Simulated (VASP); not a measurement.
# HfB2 (P6/mmm) in VASP: a series of runs, part 3 of 3

VASP 6.6.1. Earlier steps stand in the parts before.

**4. Single point, PBE+D3(BJ) (8.85 Å³/atom)**

This run uses another cell than the first one, of 8.85 Å³/atom.

INCAR reads:

```
SYSTEM = HfB2
PREC = Accurate
ENCUT = 520
EDIFF = 1E-6
ISMEAR = 0
SIGMA = 0.1
LREAL = .False.
LASPH = .True.
NELM = 100
ALGO = Normal
ISIF = 2
LWAVE = .False.
LCHARG = .True.
GGA = PE
IVDW = 12
LELF = .True.
LVHAR = .True.
NBANDS = 15
```

KPOINTS reads:

```
regular mesh
0
Gamma
  15 15 12
  0 0 0
```

POSCAR reads:

```
HfB2
1.0
    3.0322713482      0.0000000000      0.0000000000
   -1.5161356741      2.6260240187      0.0000000000
    0.0000000000      0.0000000000      3.3333139865
Hf B
1 2
Direct
    0.0000000000      0.0000000000      0.0000000000
    0.3333333333      0.6666666667      0.5000000000
    0.6666666667      0.3333333333      0.5000000000
```

Potentials or basis: VASP PAW PBE potentials, release 64 (Hf_pv, B).

Run with:

```sh
$ cat potpaw_PBE.64/Hf_pv/POTCAR potpaw_PBE.64/B/POTCAR > POTCAR
$ mpirun -np 1 vasp_std > vasp.out
```

OUTCAR:

```text
SYSTEM = HfB2
   PREC = Accurate
   ENCUT = 520
   EDIFF = 1E-6
   ISMEAR = 0
   LREAL = .False.
   LASPH = .True.
   NELM = 100
   ISIF = 2
   GGA = PE
   IVDW = 12
 IVDW          = 12

 ion  position               nearest neighbor table
   1  0.000  0.000  0.000-   2 2.42   3 2.42   2 2.42   3 2.42   2 2.42   2 2.42   3 2.42   3 2.42
                             3 2.42   3 2.42   2 2.42   2 2.42
   2  0.333  0.667  0.500-   3 1.75   3 1.75   3 1.75   1 2.42   1 2.42   1 2.42   1 2.42   1 2.42
                             1 2.42
   3  0.667  0.333  0.500-   2 1.75   2 1.75   2 1.75   1 2.42   1 2.42   1 2.42   1 2.42   1 2.42
                             1 2.42

  LATTYP: Found a hexagonal cell.
 ALAT       =     3.0322713482
 C/A-ratio  =     1.0992795841

  Lattice vectors:

 A1 = (   3.0322713482,   0.0000000000,   0.0000000000)
 A2 = (  -1.5161356741,   2.6260240187,   0.0000000000)
 A3 = (   0.0000000000,   0.0000000000,   3.3333139865)

Analysis of symmetry for initial positions (statically):
=====================================================================
 Subroutine PRICEL returns:
 Original cell was already a primitive cell.

 Routine SETGRP: Setting up the symmetry group for a
 hexagonal supercell.

 Subroutine GETGRP returns: Found 24 space group operations
 (whereof 24 operations were pure point group operations)
 out of a pool of 24 trial point group operations.

The static configuration has the point symmetry D_6h.

Analysis of symmetry for dynamics (positions and initial velocities):
=====================================================================
 Subroutine PRICEL returns:
 Original cell was already a primitive cell.

 Routine SETGRP: Setting up the symmetry group for a
 hexagonal supercell.

 Subroutine GETGRP returns: Found 24 space group operations
 (whereof 24 operations were pure point group operations)
 out of a pool of 24 trial point group operations.

The dynamic configuration has the point symmetry D_6h.

 Subroutine INISYM returns: Found 24 space group operations
 (whereof 24 operations are pure point group operations),
 and found     1 'primitive' translations

----------------------------------------------------------------------------------------

                                     Primitive cell

  volume of cell :      26.5426

  direct lattice vectors                    reciprocal lattice vectors
     3.032271348  0.000000000  0.000000000     0.329785789  0.190401914  0.000000000
    -1.516135674  2.626024019  0.000000000     0.000000000  0.380803828  0.000000000
     0.000000000  0.000000000  3.333313986     0.000000000  0.000000000  0.300001741

  length of vectors
     3.032271348  3.032271348  3.333313986     0.380803828  0.380803828  0.300001741

  position of ions in fractional coordinates (direct lattice)
     0.000000000  0.000000000  0.000000000
     0.333333333  0.666666667  0.500000000
     0.666666667  0.333333333  0.500000000

  ion indices of the primitive-cell ions
   primitive index   ion index
                 1           1
                 2           2
                 3           3

----------------------------------------------------------------------------------------

 KPOINTS: regular mesh

Automatic generation of k-mesh.
[... 50 lines left out ...]
   total plane-waves  NPLWV =  16128
   dimension x,y,z NGX =    24 NGY =   24 NGZ =   28
   dimension x,y,z NGXF=    48 NGYF=   48 NGZF=   56
   ions per type =               1   2
   NGX,Y,Z   is equivalent  to a cutoff of  13.16, 13.16, 13.96 a.u.
   NGXF,Y,Z  is equivalent  to a cutoff of  26.32, 26.32, 27.93 a.u.
 SYSTEM =  HfB2
   PREC   = accura    normal or accurate (medium, high low for compatibility)
   ISTART =      0    job   : 0-new  1-cont  2-samecut
   ICHARG =      2    charge: 1-file 2-atom 10-const
   ISPIN  =      1    spin polarized calculation?
   LNONCOLLINEAR =      F non collinear calculations
   LSORBIT =      F    spin-orbit coupling
   LASPH  =      T    aspherical Exc in radial PAW
   ENCUT  =  520.0 eV  38.22 Ry    6.18 a.u.   5.64  5.64  6.20*2*pi/ulx,y,z
   NELM   =    100;   NELMIN=  2; NELMDL= -5     # of ELM steps
   EDIFF  = 0.1E-05   stopping-criterion for ELM
   LREAL  =      F    real-space projection
   EDIFFG = 0.1E-04   stopping-criterion for IOM
   NSW    =      0    number of steps for IOM
   IBRION =     -1    ionic relax: 0-MD 1-quasi-New 2-CG
   NFREE  =      0    steps in history (QN), initial steepest desc. (CG)
   ISIF   =      2    stress and relaxation
   ISYM   =      2    0-nonsym 1-usesym 2-fastsym
   POTIM  = 0.5000    time-step for ionic-motion
   TEBEG  =    0.0;   TEEND  =   0.0 temperature during run
   PSTRESS=    0.0 pullay stress
   NELECT =      16.0000    total number of electrons
   NUPDOWN=      -1.0000    fix difference up-down
   EMIN   =  10.00;   EMAX   =-10.00  energy-range for DOS
   EFERMI =   0.00;   METHOD = LEGACY
   ISMEAR =     0;   SIGMA  =   0.10  broadening in eV -4-tet -1-fermi 0-gaus
   EFERMI_NEDOS =   21; number of points for ismear=-14 and -15
   IALGO  =     38    algorithm
   IMIX   =      4    mixing-type and parameters
     AMIX     =   0.40;   BMIX     =  1.00
     AMIX_MAG =   1.60;   BMIX_MAG =  1.00
  volume/ion in A,a.u.               =       8.85        59.71
  Fermi-wavevector in a.u.,A,eV,Ry     =   1.382931  2.613361 26.021115  1.912498
  Thomas-Fermi vector in A             =   2.507576
   LORBIT       =      0    0 simple, 1 ext, 2 COOP (PROOUT), +10 PAW based schemes
   GGA     = PE    functional components
   LHFCALC =     F    Hartree Fock is set to
   AEXX    =    0.0000 exact exchange contribution
   IVDW    =    12    specifies the selected vdW correction
   LEPSILON=     F    determine dielectric tensor
   LRPA    =     F    only Hartree local field effects (RPA)
 non-spin polarized calculation
 Gauss-broadening in eV      SIGMA  =   0.10
  energy-cutoff  :      520.00
  volume of cell :       26.54
 maximum number of plane-waves:       735
 NGX is ok and might be reduce to    24

 number of electron      16.0000000 magnetization

 Free energy of the ion-electron system (eV)
  ---------------------------------------------------
  ext. energy  EPLUGINS =         0.00000000
  ---------------------------------------------------
  free energy    TOTEN  =       -26.05468394 eV

  energy without entropy =      -26.05356467  energy(sigma->0) =      -26.05412431

 E-fermi :   8.6153     XC(G=0): -13.1377

 val. band max:        8.5795031202   @ k =   0.0667   0.0667   0.4167
 cond. band min:       8.6195863828   @ k =   0.4000   0.1333   0.0000
 fundamental gap:      0.0400832626
 Fermi energy:         8.6153316066

 k-point     1 :       0.0000    0.0000    0.0000
  band No.  band energies     occupation
      1     -21.6865      2.00000
      2     -21.0371      2.00000
      3     -21.0371      2.00000
      4      -5.7996      2.00000
      5       5.3191      2.00000
      6       5.3785      2.00000
      7       5.3785      2.00000
      8       5.9489      2.00000
      9      13.2019      0.00000
     10      13.2019      0.00000
     11      13.9660      0.00000
     12      13.9660      0.00000
     13      14.0282      0.00000
     14      14.0282      0.00000
[... 401 lines left out ...]
      2     -21.5405      2.00000
      3     -21.4684      2.00000
      4      -0.9834      2.00000
      5      -0.2799      2.00000
      6       2.2163      2.00000
      7       4.7006      2.00000
      8       7.4579      2.00000
      9       8.2938      1.99999
     10      11.9485      0.00000
     11      13.7684      0.00000
     12      16.3598      0.00000
     13      18.9499      0.00000
     14      19.9671      0.00000
     15      20.4517      0.00000

 [... further k-points ...]

------------------------ aborting loop because EDIFF is reached ----------------------------------------

 Edisp (eV)   -1.21827

 E8    (eV) :    -0.5485

  FORCE on cell =-STRESS in cart. coord.  units (eV):
  Direction    XX          YY          ZZ          XY          YZ          ZX
  --------------------------------------------------------------------------------------
  -------------------------------------------------------------------------------------
  Total       4.83533     4.83533     4.97278     0.00000     0.00000     0.00000
  in kB     291.87304   291.87304   300.16991     0.00000     0.00000     0.00000
  external pressure =      294.64 kB  Pullay stress =        0.00 kB

 VOLUME and BASIS-vectors are now :
 -----------------------------------------------------------------------------
  energy-cutoff  :      520.00
  volume of cell :       26.54
      direct lattice vectors                 reciprocal lattice vectors
     3.032271348  0.000000000  0.000000000     0.329785789  0.190401914  0.000000000
    -1.516135674  2.626024019  0.000000000     0.000000000  0.380803828  0.000000000
     0.000000000  0.000000000  3.333313986     0.000000000  0.000000000  0.300001741

 POSITION                                       TOTAL-FORCE (eV/Angst)
 -----------------------------------------------------------------------------------
      0.00000      0.00000      0.00000        -0.000000      0.000000      0.000000
     -0.00000      1.75068      1.66666        -0.000000     -0.000000      0.000000
      1.51614      0.87534      1.66666         0.000000      0.000000      0.000000
 -----------------------------------------------------------------------------------
    total drift:                               -0.000000      0.000000      0.000000

  FREE ENERGIE OF THE ION-ELECTRON SYSTEM (eV)
  ---------------------------------------------------
  free  energy   TOTEN  =       -27.2729492159 eV

  energy  without entropy=      -27.2718299483  energy(sigma->0) =      -27.27238958
```

OSZICAR:

```text
N       E                     dE             d eps       ncg     rms          rms(c)
DAV:   1     0.302985504643E+02    0.30299E+02   -0.80157E+03  5678   0.102E+03
DAV:   2    -0.270671574499E+02   -0.57366E+02   -0.53588E+02  7530   0.225E+02
DAV:   3    -0.285704940072E+02   -0.15033E+01   -0.14964E+01  7231   0.268E+01
DAV:   4    -0.285756007917E+02   -0.51068E-02   -0.51048E-02  6839   0.191E+00
DAV:   5    -0.285756247227E+02   -0.23931E-04   -0.23929E-04  7322   0.117E-01    0.641E+01
DAV:   6    -0.262028597956E+02    0.23728E+01   -0.27466E+00  6839   0.128E+01    0.460E+01
DAV:   7    -0.261551436792E+02    0.47716E-01   -0.11400E+00  7336   0.820E+00    0.112E+01
DAV:   8    -0.260591838214E+02    0.95960E-01   -0.32518E-01  6657   0.458E+00    0.158E+00
DAV:   9    -0.260548740942E+02    0.43097E-02   -0.23162E-02  6594   0.128E+00    0.320E-01
DAV:  10    -0.260546788880E+02    0.19521E-03   -0.81303E-04  7357   0.255E-01    0.239E-01
DAV:  11    -0.260546854452E+02   -0.65572E-05   -0.44507E-05  6741   0.516E-02    0.686E-02
DAV:  12    -0.260546837688E+02    0.16764E-05   -0.21177E-06  6382   0.113E-02    0.209E-02
DAV:  13    -0.260546839405E+02   -0.17173E-06   -0.15565E-07  3416   0.340E-03
   1 F= -.27272949E+02 E0= -.27272390E+02  d E =-.111927E-02
```

stdout:

```text
POSCAR found type information on POSCAR HfB
 POSCAR found :  2 types and       3 ions
 scaLAPACK will be used
 LDA part: xc-table for (Slater+PW92), standard interpolation
 POSCAR, INCAR and KPOINTS ok, starting setup
 FFT: planning ... GRIDC
 FFT: planning ... GRID_SOFT
 FFT: planning ... GRID
 WAVECAR not read
 entering main loop
```

Wall time 38 s (1 thread of Intel Xeon 6975P-C (Granite Rapids), shared host); peak memory 0.21 GiB.

Results:

- Free energy: -27.2729 eV
- Pressure: 29.5 GPa
- Band gap on the k mesh: zero (bands 8 and 9 overlap by 1.10 eV)
- Dispersion energy per atom: -0.406 eV

Stress tensor (GPa, compression positive):
```
29.19  0.00  0.00
 0.00 29.19  0.00
 0.00  0.00 30.02
```

Caveat: the cell stands under pressure; spin-orbit coupling is left out, which moves the levels of the heavy elements.

**5. Relaxation of shape and atoms at fixed volume, PBE+D3(BJ) (8.85 Å³/atom)**

This run uses another cell than the first one, of 8.85 Å³/atom.

INCAR reads:

```
PREC = Accurate
ENCUT = 600
EDIFF = 1E-6
ISMEAR = 0
SIGMA = 0.1
LREAL = False
LASPH = True
NELM = 100
ALGO = Normal
ISIF = 4
LWAVE = False
LCHARG = False
GGA = PE
IVDW = 12
IBRION = 2
NSW = 50
EDIFFG = -0.01
```

KPOINTS reads:

```
regular mesh
0
Gamma
  15 15 12
```

POSCAR reads:

```
HfB2
1.0
    3.0300202281      0.0000000000      0.0000000000
   -1.5150101140      2.6240744915      0.0000000000
    0.0000000000      0.0000000000      3.3382687241
Hf B
1 2
Direct
    0.0000000000      0.0000000000      0.0000000000
    0.3333333333      0.6666666667      0.5000000000
    0.6666666667      0.3333333333      0.5000000000
```

Potentials or basis: VASP PAW PBE potentials, release 64 (Hf_pv, B).

Run with:

```sh
$ cat potpaw_PBE.64/Hf_pv/POTCAR potpaw_PBE.64/B/POTCAR > POTCAR
$ mpirun -np 1 vasp_std > vasp.out
```

OUTCAR:

```text
PREC = Accurate
   ENCUT = 600
   EDIFF = 1E-6
   ISMEAR = 0
   LREAL = False
   LASPH = True
   NELM = 100
   ISIF = 4
   GGA = PE
   IVDW = 12
   IBRION = 2
   NSW = 50
   EDIFFG = -0.01
 IVDW          = 12

 ion  position               nearest neighbor table
   1  0.000  0.000  0.000-   2 2.42   3 2.42   2 2.42   3 2.42   2 2.42   2 2.42   3 2.42   3 2.42
                             3 2.42   3 2.42   2 2.42   2 2.42
   2  0.333  0.667  0.500-   3 1.75   3 1.75   3 1.75   1 2.42   1 2.42   1 2.42   1 2.42   1 2.42
                             1 2.42
   3  0.667  0.333  0.500-   2 1.75   2 1.75   2 1.75   1 2.42   1 2.42   1 2.42   1 2.42   1 2.42
                             1 2.42

  LATTYP: Found a hexagonal cell.
 ALAT       =     3.0300202281
 C/A-ratio  =     1.1017314977

  Lattice vectors:

 A1 = (   3.0300202281,   0.0000000000,   0.0000000000)
 A2 = (  -1.5150101140,   2.6240744915,   0.0000000000)
 A3 = (   0.0000000000,   0.0000000000,   3.3382687241)

Analysis of symmetry for initial positions (statically):
=====================================================================
 Subroutine PRICEL returns:
 Original cell was already a primitive cell.

 Routine SETGRP: Setting up the symmetry group for a
[... 190 lines left out ...]
     11      14.0419      0.00000
     12      14.0436      0.00000
[... 331 lines left out ...]
 k-point    24 :       0.4000    0.2000    0.0000
  band No.  band energies     occupation
      1     -22.0138      2.00000
      2     -21.5434      2.00000
      3     -21.4732      2.00000
      4      -0.9816      2.00000
      5      -0.2784      2.00000
      6       2.2201      2.00000
      7       4.6837      2.00000
      8       7.4454      2.00000
      9       8.2929      1.99999
     10      11.9498      0.00000
     11      13.7849      0.00000
     12      16.3579      0.00000

 [... further k-points ...]

------------------------ aborting loop because EDIFF is reached ----------------------------------------

 Edisp (eV)   -1.21830

 E8    (eV) :    -0.5486

  FORCE on cell =-STRESS in cart. coord.  units (eV):
  Direction    XX          YY          ZZ          XY          YZ          ZX
  --------------------------------------------------------------------------------------
  -------------------------------------------------------------------------------------
  Total       4.89130     4.89130     4.86652     0.00000    -0.00000    -0.00000
  in kB     295.25160   295.25160   293.75579     0.00000    -0.00000    -0.00000
  external pressure =      294.75 kB  Pullay stress =        0.00 kB

 VOLUME and BASIS-vectors are now :
 -----------------------------------------------------------------------------
  energy-cutoff  :      600.00
  volume of cell :       26.54
      direct lattice vectors                 reciprocal lattice vectors
     3.030020228  0.000000000  0.000000000     0.330030800  0.190543371  0.000000000
    -1.515010114  2.624074492  0.000000000     0.000000000  0.381086742  0.000000000
     0.000000000  0.000000000  3.338268724     0.000000000  0.000000000  0.299556472

 POSITION                                       TOTAL-FORCE (eV/Angst)
 -----------------------------------------------------------------------------------
      0.00000      0.00000      0.00000         0.000000     -0.000000      0.000000
     -0.00000      1.74938      1.66913         0.000000     -0.000000     -0.000000
      1.51501      0.87469      1.66913        -0.000000      0.000000      0.000000
 -----------------------------------------------------------------------------------
    total drift:                               -0.000000      0.000000      0.000000

  FREE ENERGIE OF THE ION-ELECTRON SYSTEM (eV)
  ---------------------------------------------------
  free  energy   TOTEN  =       -27.2756313353 eV

  energy  without entropy=      -27.2745286906  energy(sigma->0) =      -27.27508001

 reached required accuracy - stopping structural energy minimisation
```

Wall time 25 s (1 thread of Intel Xeon 6975P-C (Granite Rapids), shared host); peak memory 0.22 GiB.

Results:

| Item | Value |
| --- | --- |
| Free energy | -27.2756 eV |
| Pressure after relaxing | 29.5 GPa |
| Band gap on the k mesh | zero (bands 8 and 9 overlap by 1.12 eV) |
| Dispersion energy per atom | -0.406 eV |

Final structure:
```xyz
3
Lattice="3.0300 0.0000 0.0000 -1.5150 2.6241 0.0000 0.0000 0.0000 3.3383" Properties=species:S:1:pos:R:3 pbc="T T T"
Hf    0.0000    0.0000    0.0000
B     0.0000    1.7494    1.6691
B     1.5150    0.8747    1.6691
```

Caveat: spin-orbit coupling is left out, which moves the levels of the heavy elements.

**6. The runs side by side**

```csv
task,cell,cutoff (eV),gap on the mesh (eV),pressure (GPa)
single point,"a = 3.122, b = 3.122, c = 3.456 Å, angles 90.0, 90.0, 120.0°, 3 atoms",520,none,-0.3
relaxation of cell and atoms,"relaxed from a = 3.140, b = 3.140, c = 3.480 Å, angles 90.0, 90.0, 120.0°, 3 atoms",600,none,0.0
single point,"a = 3.032, b = 3.032, c = 3.333 Å, angles 90.0, 90.0, 120.0°, 3 atoms",520,none,29.5
relaxation of shape and atoms at fixed volume,"relaxed from a = 3.030, b = 3.030, c = 3.338 Å, angles 90.0, 90.0, 120.0°, 3 atoms",600,none,29.5
```

Alike in all rows: level PBE+D3(BJ); potentials or basis VASP PAW PBE potentials, release 64 (Hf_pv, B); no spin polarisation; k mesh 15 × 15 × 12; smearing gaussian 0.1 eV.

Caveats: spin-orbit coupling is left out, which moves the levels of the heavy elements; the cell stands under pressure (at least some runs).

Total energies depend on the potentials used, so only differences within one code and one set of settings carry meaning.

The gap in the log of VASP goes by the Fermi energy; the results here count the filled bands.